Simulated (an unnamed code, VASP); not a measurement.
**Two plane-wave programs on SnSe2**

```
CELL_PARAMETERS angstrom
0.00000 3.29752 5.00426
2.31364 0.00000 5.00426
2.31364 3.29752 0.00000
ATOMIC_POSITIONS crystal
Sn 0.02368 0.02368 0.97632
Se 0.34341 0.34341 0.65659
Se 0.70385 0.70385 0.29615
```

Alike in both runs: functional PBE; k mesh 4 × 4 × 4; occupations gaussian, width 0.1 eV; no spin polarisation.

The unnamed code relaxed the structure, and its values are those at the end. VASP's run is a single point on that final structure, the one shown.

|  | VASP | unnamed code |
| --- | --- | --- |
| version | VASP 6.6.1 | unnamed code |
| potentials or method | VASP PAW PBE potentials, release 64 (Sn_d, Se) | scalar-relativistic, plane waves, PAW |
| plane-wave cutoff (eV) | 520 | 420 |
| valence electrons in the cell | 26 | 46 |

```tsv
	VASP	unnamed code	unnamed code less VASP
gap on the k mesh at the Fermi level (eV)	none	none	-
pressure (GPa)	0.0	0.0	-0.01
```

A gap of «none» marks a metal or a gap that the smearing closes. The functional is the same, so the differences come from potentials, cutoffs and numerics. VASP's potentials hold 26 valence electrons a cell and the unnamed code's 46, so a difference there can come from the potentials and not from the codes.

The k mesh is coarse, so the values compare programs but aren't converged.

Time and hardware:

- unnamed code: 58 s of wall time on 1 thread of an Arm Neoverse V2, started by `dft run input.yaml --threads 1 --pin off --max-ram 2560MiB --backend cpu --events-out ev --progress --plain --runs-dir out`.

Each time is that of a single run on a shared host, so it is rough. The unnamed code's time covers its whole relaxation, of 11 steps. The unnamed code was a development build.
